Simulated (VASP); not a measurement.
# LiY3 (I4/mmm) in VASP: a series of runs, part 2 of 2

VASP 6.6.1.

**3. Single point, PBE**

This run uses another cell than the first one, of 29.85 Å³/atom.

Contents of INCAR:

```
PREC = Accurate ; ENCUT = 1000
EDIFF = 1E-6 ; ISMEAR = -1
SIGMA = 0.05 ; LREAL = F
LASPH = T ; NELM = 300
ALGO = All ; ISIF = 2
LWAVE = F ; LCHARG = F
GGA = PE ; NBANDS = 26
GGA_COMPAT = F ; ISEARCH = 1
KPAR = 4
```

Contents of KPOINTS:

```
regular mesh
0
Gamma
  7 7 7
```

Contents of POSCAR:

```
LiY3
1.0
   -2.3671900000      2.3671900000      5.3266430000
    2.3671900000     -2.3671900000      5.3266430000
    2.3671900000      2.3671900000     -5.3266430000
Y Li
3 1
Direct
    0.5000000000      0.5000000000      0.0000000000
    0.2500000000      0.7500000000      0.5000000000
    0.7500000000      0.2500000000      0.5000000000
    0.0000000000      0.0000000000      0.0000000000
```

Potentials or basis: VASP PAW PBE potentials, release 64 (Y_sv, Li_sv).

On the command line:

```console
> cat potpaw_PBE.64/Y_sv/POTCAR potpaw_PBE.64/Li_sv/POTCAR > POTCAR
> mpirun -np 4 vasp_std > vasp.out
```

OUTCAR:

```text
PREC = Accurate
   ENCUT = 1000
   EDIFF = 1E-6
   ISMEAR = -1
   LREAL = F
   LASPH = T
   NELM = 300
   ISIF = 2
   GGA = PE

 ion  position               nearest neighbor table
   1  0.500  0.500  0.000-   4 3.35   4 3.35   4 3.35   4 3.35   3 3.56   2 3.56   3 3.56   3 3.56
                             2 3.56   2 3.56   3 3.56   2 3.56
   2  0.250  0.750  0.500-   3 3.35   3 3.35   3 3.35   3 3.35   1 3.56   1 3.56   1 3.56   1 3.56

   3  0.750  0.250  0.500-   2 3.35   2 3.35   2 3.35   2 3.35   1 3.56   1 3.56   1 3.56   1 3.56

   4  0.000  0.000  0.000-   1 3.35   1 3.35   1 3.35   1 3.35

  LATTYP: Found a body centered tetragonal cell.
 ALAT       =     4.7343800000
 C/A-ratio  =     2.2501966467

  Lattice vectors:

 A1 = (  -2.3671900000,   2.3671900000,   5.3266430000)
 A2 = (   2.3671900000,  -2.3671900000,   5.3266430000)
 A3 = (   2.3671900000,   2.3671900000,  -5.3266430000)

Analysis of symmetry for initial positions (statically):
=====================================================================
 Subroutine PRICEL returns:
[... 173 lines left out ...]
  energy without entropy =      -20.40001736  energy(sigma->0) =      -20.42727152

 E-fermi :   2.5438     XC(G=0):  -9.0013

 val. band max:        2.5374142411   @ k =  -0.2857   0.2857   0.2857
 cond. band min:       2.5599255365   @ k =   0.2857   0.0000   0.0000
 fundamental gap:      0.0225112954
 Fermi energy:         2.5438063191

 k-point     1 :       0.0000    0.0000    0.0000
  band No.  band energies     occupation
      1     -43.1941      2.00000
      2     -40.3169      2.00000
      3     -40.1875      2.00000
      4     -40.0986      2.00000
      5     -20.4371      2.00000
      6     -20.3994      2.00000
[... 685 lines left out ...]
     25       5.3318      0.00000
     26       5.7139      0.00000

 [... further k-points ...]

------------------------ aborting loop because EDIFF is reached ----------------------------------------

  FORCE on cell =-STRESS in cart. coord.  units (eV):
  Direction    XX          YY          ZZ          XY          YZ          ZX
  --------------------------------------------------------------------------------------
  -------------------------------------------------------------------------------------
  Total        0.0047967      0.0047967     -0.1179407      0.0000000      0.0000000      0.0000000
  in kB        0.0643687      0.0643687     -1.5826851      0.0000000      0.0000000      0.0000000
  external PRESSURE =      -0.4846492 kB  Pullay stress =       0.0000000 kB

 VOLUME and BASIS-vectors are now :
 -----------------------------------------------------------------------------
  energy-cutoff  :     1000.00
  volume of cell :      119.39
      direct lattice vectors                 reciprocal lattice vectors
    -2.367190000  2.367190000  5.326643000     0.000000000  0.211220899  0.093867751
     2.367190000 -2.367190000  5.326643000     0.211220899  0.000000000  0.093867751
     2.367190000  2.367190000 -5.326643000     0.211220899  0.211220899  0.000000000

 POSITION                                       TOTAL-FORCE (eV/Angst)
 -----------------------------------------------------------------------------------
      0.00000      0.00000      5.32664         0.000000      0.000000     -0.000000
      2.36719      0.00000      2.66332         0.000000     -0.000000     -0.000000
      0.00000      2.36719      2.66332        -0.000000      0.000000      0.000000
      0.00000      0.00000      0.00000         0.000000     -0.000000      0.000000
 -----------------------------------------------------------------------------------
    total drift:                               -0.000000     -0.000000      0.000000

  FREE ENERGIE OF THE ION-ELECTRON SYSTEM (eV)
  ---------------------------------------------------
  free  energy   TOTEN  =       -20.4545256837 eV

  energy  without entropy=      -20.4000125355  energy(sigma->0) =      -20.42726911
```

stdout:

```text
POSCAR found type information on POSCAR Y Li
 POSCAR found :  2 types and       4 ions
 scaLAPACK will be used
 LDA part: xc-table for (Slater+PW92), standard interpolation
 POSCAR, INCAR and KPOINTS ok, starting setup
 FFT: planning ... GRIDC
 FFT: planning ... GRID_SOFT
[... 38 lines left out ...]
 gam= 0.632 trial= 0.817  step=  1.0465 mean=  0.8169
 gam= 0.695 g(H,U,f)=  0.221E-05 0.311E-06 0.986E-07 ort(H,U,f) =-0.148E-06-0.190E-06-0.616E-07
 gam= 0.695 trial= 0.840  step=  1.0643 mean=  0.8398
 gam= 0.649 g(H,U,f)=  0.151E-05 0.135E-06 0.592E-07 ort(H,U,f) =-0.419E-07-0.875E-07-0.199E-07
 gam= 0.649 trial= 0.862  step=  1.1026 mean=  0.8623
 gam= 0.616 g(H,U,f)=  0.951E-06 0.746E-07 0.212E-07 ort(H,U,f) =-0.527E-07-0.421E-07-0.192E-07
 gam= 0.616 trial= 0.886  step=  0.9755 mean=  0.8863
 final diagonalization occupied
```

Wall time 3.9 min (4 MPI ranks of AMD EPYC 9R45 (Zen 5), shared host); peak memory 1.1 GiB.

Results:

```
Free energy            : -20.4545 eV
Pressure               : 0.0 GPa
Band gap on the k mesh : zero (bands 18 and 19 overlap by 0.44 eV)
```

**4. Single point, PBE**

This run uses another cell than the first one, of 31.04 Å³/atom.

Contents of INCAR:

```
PREC = Accurate
ENCUT = 1000
EDIFF = 1E-6
ISMEAR = -1
SIGMA = 0.05
LREAL = F
LASPH = T
NELM = 300
ALGO = All
ISIF = 2
LWAVE = F
LCHARG = F
GGA = PE
NBANDS = 26
GGA_COMPAT = F
ISEARCH = 1
KPAR = 4
```

Contents of KPOINTS:

```
Automatic mesh
0
Gamma
  7 7 7
```

Contents of POSCAR:

```
LiY3
1.0
   -2.3671900000      2.3671900000      5.5397087200
    2.3671900000     -2.3671900000      5.5397087200
    2.3671900000      2.3671900000     -5.5397087200
Y Li
3 1
Direct
    0.5000000000      0.5000000000      0.0000000000
    0.2500000000      0.7500000000      0.5000000000
    0.7500000000      0.2500000000      0.5000000000
    0.0000000000      0.0000000000      0.0000000000
```

On the command line:

```console
> cat potpaw_PBE.64/Y_sv/POTCAR potpaw_PBE.64/Li_sv/POTCAR > POTCAR
> mpirun -np 4 vasp_std > vasp.out
```

Run time: 13 min. Hardware: 4 MPI ranks of Intel Xeon Platinum 8259CL at 2.50GHz (Skylake/Cascade Lake), shared host; peak memory 1.2 GiB.

Results (log left out):

```
Free energy            : -20.4237 eV
Pressure               : -1.2 GPa
Band gap on the k mesh : zero (bands 18 and 19 overlap by 0.43 eV)
```

Stress tensor (GPa, compression positive):
```
-0.86  0.00  0.00
 0.00 -0.86  0.00
 0.00  0.00 -1.89
```

Levels at points of the mesh, in eV from the Fermi level:
```tsv
k point	band 16	band 17	band 18	band 19	band 20	band 21
(0.00, 0.00, 0.00)	-1.20	-0.22	0.27	0.27	0.48	0.79
```

**5. Overview**

```tsv
cell	gap on the mesh (eV)	pressure (GPa)
a = 6.336 Å, angles 136.1, 136.1, 63.8°, 4 atoms	none	-0.4
a = 6.291 Å, angles 135.8, 135.8, 64.3°, 4 atoms	none	0.0
a = 6.473 Å, angles 137.1, 137.1, 62.3°, 4 atoms	none	-1.2
```

Alike in all rows: task single point; level PBE; potentials or basis VASP PAW PBE potentials, release 64 (Y_sv, Li_sv); no spin polarisation; k mesh 7 × 7 × 7; cutoff (eV) 1000; smearing fermi-dirac 0.05 eV.

Total energies depend on the potentials used, so only differences within one code and one set of settings carry meaning.

The gap in the log of VASP goes by the Fermi energy; the results here count the filled bands.